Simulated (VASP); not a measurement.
# Al12O in VASP: single point with PBE

Aim: the single point of Al12O with PBE.

Program: VASP 6.6.1. These are calculated values, not measurements. Logs are shortened: lines on timing, memory, paths and dates and some standing lists are left out, and cuts for length are marked.

### 1 The cell of the first run

The cell holds a slab with vacuum, 13 atoms: a = 5.714 Å, b = 5.714 Å, c = 20.101 Å, α = 90.00°, β = 90.00°, γ = 120.00°.

### 2 Single point, PBE

The input, INCAR:

```
ALGO     = Normal         # electronic algorithm
DIPOL    = 0.5 0.5 0.327
EDIFF    = 1E-7           # SCF threshold, eV
ENCUT    = 520            # plane-wave cutoff, eV
GGA      = PE             # functional
IDIPOL   = 3            
ISIF     = 2              # what is computed and relaxed
ISMEAR   = 0              # smearing method
LASPH    = True           # aspherical terms in the spheres
LCHARG   = True           # write CHGCAR
LDIPOL   = True         
LELF     = True           # ELF
LREAL    = False          # projectors in reciprocal space
LVACPOTAV= True         
LVHAR    = True         
LWAVE    = False          # write WAVECAR
NBANDS   = 33             # bands
NELM     = 60             # most SCF steps
PREC     = Accurate       # precision mode
SIGMA    = 0.1            # smearing width, eV
```

The input, KPOINTS:

```
k-points
0
Gamma
  6 6 1
```

The input, POSCAR:

```
Al12O
1.0
    5.7135165837      0.0000000000      0.0000000000
   -2.8567582918      4.9480505064      0.0000000000
    0.0000000000      0.0000000000     20.1013782092
Al O
12 1
Direct
    0.3333333333      0.1666666667      0.1989913308
    0.3333333333      0.6666666667      0.1989913308
    0.8333333333      0.1666666667      0.1989913308
    0.8333333333      0.6666666667      0.1989913308
    0.1666666667      0.3333333333      0.3134471539
    0.1666666667      0.8333333333      0.3134471539
    0.6666666667      0.3333333333      0.3134471539
    0.6666666667      0.8333333333      0.3134471539
    0.0000000000      0.0000000000      0.4278999241
    0.0000000000      0.5000000000      0.4278999241
    0.5000000000      0.0000000000      0.4278999241
    0.5000000000      0.5000000000      0.4278999241
    0.0000000000      0.1666666667      0.4960654173
```

Potentials or basis: VASP PAW PBE potentials, release 64 (Al, O).

Launch:

```bash
$ cat potpaw_PBE.64/Al/POTCAR potpaw_PBE.64/O/POTCAR > POTCAR
$ mpirun -np 1 vasp_std > vasp.out
```

OUTCAR:

```text
EDIFF = 1E-7
   ENCUT = 520
   GGA = PE
   ISIF = 2
   ISMEAR = 0
   LASPH = True
   LREAL = False
   NELM = 60
   PREC = Accurate

 ion  position               nearest neighbor table
   1  0.333  0.167  0.199-   5 2.83   6 2.83   7 2.83   2 2.86   2 2.86   3 2.86   3 2.86   4 2.86
                             4 2.86
   2  0.333  0.667  0.199-   6 2.83   5 2.83   8 2.83   1 2.86   1 2.86   4 2.86   4 2.86   3 2.86
                             3 2.86
   3  0.833  0.167  0.199-   7 2.83   8 2.83   5 2.83   4 2.86   4 2.86   1 2.86   1 2.86   2 2.86
                             2 2.86
   4  0.833  0.667  0.199-   8 2.83   7 2.83   6 2.83   3 2.86   3 2.86   2 2.86   2 2.86   1 2.86
                             1 2.86
   5  0.167  0.333  0.313-   9 2.83  12 2.83  10 2.83   1 2.83   2 2.83   3 2.83   6 2.86   6 2.86
                             7 2.86   7 2.86   8 2.86   8 2.86
   6  0.167  0.833  0.313-  10 2.83  11 2.83   9 2.83   2 2.83   1 2.83   4 2.83   5 2.86   5 2.86
                             8 2.86   8 2.86   7 2.86   7 2.86
   7  0.667  0.333  0.313-  11 2.83  10 2.83  12 2.83   3 2.83   4 2.83   1 2.83   8 2.86   8 2.86
                             5 2.86   5 2.86   6 2.86   6 2.86
   8  0.667  0.833  0.313-  12 2.83   9 2.83  11 2.83   4 2.83   3 2.83   2 2.83   7 2.86   7 2.86
                             6 2.86   6 2.86   5 2.86   5 2.86
   9  0.000  0.000  0.428-  13 1.67   5 2.83   8 2.83   6 2.83  10 2.86  10 2.86  11 2.86  11 2.86
                            12 2.86  12 2.86
  10  0.000  0.500  0.428-  13 2.35   6 2.83   7 2.83   5 2.83   9 2.86   9 2.86  12 2.86  12 2.86
                            11 2.86  11 2.86
  11  0.500  0.000  0.428-   7 2.83   6 2.83   8 2.83  12 2.86  12 2.86   9 2.86   9 2.86  10 2.86
                            10 2.86
  12  0.500  0.500  0.428-   8 2.83   5 2.83   7 2.83  11 2.86  11 2.86  10 2.86  10 2.86   9 2.86
                             9 2.86
  13  0.000  0.167  0.496-   9 1.67  10 2.35

  LATTYP: Found a hexagonal cell.
 ALAT       =     5.7135165837
 C/A-ratio  =     3.5182147308

  Lattice vectors:

 A1 = (   5.7135165837,   0.0000000000,   0.0000000000)
 A2 = (  -2.8567582918,   4.9480505064,   0.0000000000)
 A3 = (   0.0000000000,   0.0000000000,  20.1013782092)

Analysis of symmetry for initial positions (statically):
=====================================================================
 Subroutine PRICEL returns:
 Original cell was already a primitive cell.

 Routine SETGRP: Setting up the symmetry group for a
 hexagonal supercell.

 Subroutine GETGRP returns: Found  1 space group operations
 (whereof  1 operations were pure point group operations)
 out of a pool of 24 trial point group operations.

The static configuration has the point symmetry C_1 .

Analysis of symmetry for dynamics (positions and initial velocities):
=====================================================================
 Subroutine PRICEL returns:
[... 152 lines left out ...]
   LHFCALC =     F    Hartree Fock is set to
   AEXX    =    0.0000 exact exchange contribution
   IVDW    =     0    specifies the selected vdW correction
   LEPSILON=     F    determine dielectric tensor
   LRPA    =     F    only Hartree local field effects (RPA)
 non-spin polarized calculation
 Gauss-broadening in eV      SIGMA  =   0.10
  energy-cutoff  :      520.00
  volume of cell :      568.28
 maximum number of plane-waves:     15351
   NGX = 21   NGY = 21   NGZ = 75

 dipolmoment           0.000000      0.000000     -0.139184 electrons x Angstroem

 number of electron      42.0000006 magnetization

 dipolmoment           0.000000      0.000000      0.221815 electrons x Angstroem

 Free energy of the ion-electron system (eV)
  ---------------------------------------------------
  ext. energy  EPLUGINS =         0.00000000
  ---------------------------------------------------
  free energy    TOTEN  =       -49.48626532 eV

  energy without entropy =      -49.46520655  energy(sigma->0) =      -49.47573594

 E-fermi :  -0.0977     XC(G=0):  -4.5230

 val. band max:       -0.1065169219   @ k =   0.5000   0.0000   0.0000
 cond. band min:      -0.0508645326   @ k =  -0.1667   0.5000   0.0000
 fundamental gap:      0.0556523893
 Fermi energy:        -0.0976782136

 k-point     1 :       0.0000    0.0000    0.0000
  band No.  band energies     occupation
      1     -17.8719      2.00000
      2     -10.6811      2.00000
      3      -8.8666      2.00000
      4      -6.0734      2.00000
      5      -5.0515      2.00000
      6      -4.9860      2.00000
[... 709 lines left out ...]
     32       3.2806      0.00000
     33       3.3808      0.00000

------------------------ aborting loop because EDIFF is reached ----------------------------------------

  FORCE on cell =-STRESS in cart. coord.  units (eV):
  Direction    XX          YY          ZZ          XY          YZ          ZX
  --------------------------------------------------------------------------------------
  -------------------------------------------------------------------------------------
  Total       -3.3942682     -3.5622055      1.2856120      0.6052816      2.5042364     -2.3796338
  in kB       -9.5695891    -10.0430609      3.6245748      1.7064933      7.0602885     -6.7089918
  external PRESSURE =      -5.3293584 kB  Pullay stress =       0.0000000 kB

 VOLUME and BASIS-vectors are now :
 -----------------------------------------------------------------------------
  energy-cutoff  :      520.00
  volume of cell :      568.28
      direct lattice vectors                 reciprocal lattice vectors
     5.713516584  0.000000000  0.000000000     0.175023558  0.101049898  0.000000000
    -2.856758292  4.948050506  0.000000000     0.000000000  0.202099796  0.000000000
     0.000000000  0.000000000 20.101378209     0.000000000  0.000000000  0.049747833

 POSITION                                       TOTAL-FORCE (eV/Angst)
 -----------------------------------------------------------------------------------
      1.42838      0.82468      4.00000         0.013846      0.011132     -0.101934
     -0.00000      3.29870      4.00000         0.028985     -0.036667     -0.121638
      4.28514      0.82468      4.00000        -0.056554     -0.007066     -0.045144
      2.85676      3.29870      4.00000         0.035851      0.020337     -0.154339
      0.00000      1.64935      6.30072         0.075476      0.063860      0.166596
     -1.42838      4.12338      6.30072         0.009115      0.064519     -0.006605
      2.85676      1.64935      6.30072         0.023509      0.006660      0.023344
      1.42838      4.12338      6.30072         0.026997      0.024762      0.130669
      0.00000      0.00000      8.60138         0.812492     -1.346708     -0.959871
     -1.42838      2.47403      8.60138         0.436384     -0.584690      0.958099
      2.85676      0.00000      8.60138        -0.093613     -0.251969      0.021292
      1.42838      2.47403      8.60138         0.123574     -0.019294      0.028260
     -0.47613      0.82468      9.97160        -1.436063      2.055123      0.061272
 -----------------------------------------------------------------------------------
    total drift:                                0.000086      0.000074     -0.000462

  FREE ENERGIE OF THE ION-ELECTRON SYSTEM (eV)
  ---------------------------------------------------
  free  energy   TOTEN  =       -49.4862653187 eV

  energy  without entropy=      -49.4652065527  energy(sigma->0) =      -49.47573594

 vacuum level on the upper side and lower side of the slab         5.280         3.860
```

OSZICAR:

```text
N       E                     dE             d eps       ncg     rms          rms(c)
DAV:   1     0.181789298655E+03    0.18179E+03   -0.13362E+04  1320   0.922E+02
DAV:   2    -0.246131673238E+02   -0.20640E+03   -0.19729E+03  1809   0.167E+02
DAV:   3    -0.526985908897E+02   -0.28085E+02   -0.27183E+02  1896   0.566E+01
[... 20 lines left out ...]
DAV:  24    -0.494862609826E+02   -0.13905E-04   -0.13178E-06  1530   0.354E-03    0.508E-04
DAV:  25    -0.494862637682E+02   -0.27856E-05   -0.19485E-07  1535   0.162E-03    0.102E-03
DAV:  26    -0.494862647847E+02   -0.10165E-05   -0.73000E-08  1144   0.122E-03    0.190E-04
DAV:  27    -0.494862652569E+02   -0.47224E-06   -0.48048E-08  1256   0.779E-04    0.164E-04
DAV:  28    -0.494862653187E+02   -0.61793E-07   -0.66822E-09  1144   0.469E-04
   1 F= -.49486265E+02 E0= -.49475736E+02  d E =-.210588E-01
```

stdout:

```text
POSCAR found type information on POSCAR AlO
 POSCAR found :  2 types and      13 ions
 scaLAPACK will be used
 LDA part: xc-table for (Slater+PW92), standard interpolation
 POSCAR, INCAR and KPOINTS ok, starting setup
 FFT: planning ... GRIDC
 FFT: planning ... GRID_SOFT
 FFT: planning ... GRID
 WAVECAR not read
 entering main loop
 -----------------------------------------------------------------------------
|                                                                             |
|           W    W    AA    RRRRR   N    N  II  N    N   GGGG   !!!           |
|           W    W   A  A   R    R  NN   N  II  NN   N  G    G  !!!           |
|           W    W  A    A  R    R  N N  N  II  N N  N  G       !!!           |
|           W WW W  AAAAAA  RRRRR   N  N N  II  N  N N  G  GGG   !            |
|           WW  WW  A    A  R   R   N   NN  II  N   NN  G    G                |
|           W    W  A    A  R    R  N    N  II  N    N   GGGG   !!!           |
|                                                                             |
|     Did not find any points to average over, which means that no vacuum     |
|     field-free region was found. Please increase the size of  your cell     |
|     in the dimension of the dipole correction to obtain accurate            |
|     workfunction values.                                                    |
|                                                                             |
 -----------------------------------------------------------------------------
```

Wall time 22 min (1 thread of Intel Xeon 6975P-C (Granite Rapids), shared host); peak memory 0.73 GiB.

Results:

| Item | Value |
| --- | --- |
| Free energy | -49.4863 eV |
| Largest force | 2.508 eV/Å |
| Band gap on the k mesh | zero (bands 21 and 22 overlap by 0.66 eV) |

Forces on the atoms (eV/Å):
```
Al   0.014  0.011 -0.102
Al   0.029 -0.037 -0.122
Al  -0.057 -0.007 -0.045
Al   0.036  0.020 -0.154
Al   0.075  0.064  0.167
Al   0.009  0.065 -0.007
Al   0.024  0.007  0.023
Al   0.027  0.025  0.131
Al   0.812 -1.347 -0.960
Al   0.436 -0.585  0.958
Al  -0.094 -0.252  0.021
Al   0.124 -0.019  0.028
O   -1.436  2.055  0.061
```

Levels at points of the mesh, in eV from the Fermi level:
```csv
k point,band 17,band 18,band 19,band 20,band 21,band 22,band 23,band 24,band 25,band 26
"(0.00, 0.00, 0.00)",-2.77,-2.33,-2.06,-1.72,-0.38,-0.25,-0.18,0.46,0.58,0.73
"(0.50, 0.00, 0.00)",-1.13,-0.75,-0.54,-0.28,-0.10,-0.01,0.95,1.15,1.48,1.59
"(0.00, 0.50, 0.00)",-1.12,-0.73,-0.51,-0.43,-0.19,0.07,0.98,1.16,1.50,1.58
"(0.50, 0.50, 0.00)",-1.15,-0.76,-0.52,-0.44,-0.25,0.11,0.94,1.24,1.59,1.67
```

The gap in the log of VASP goes by the Fermi energy; the results here count the filled bands.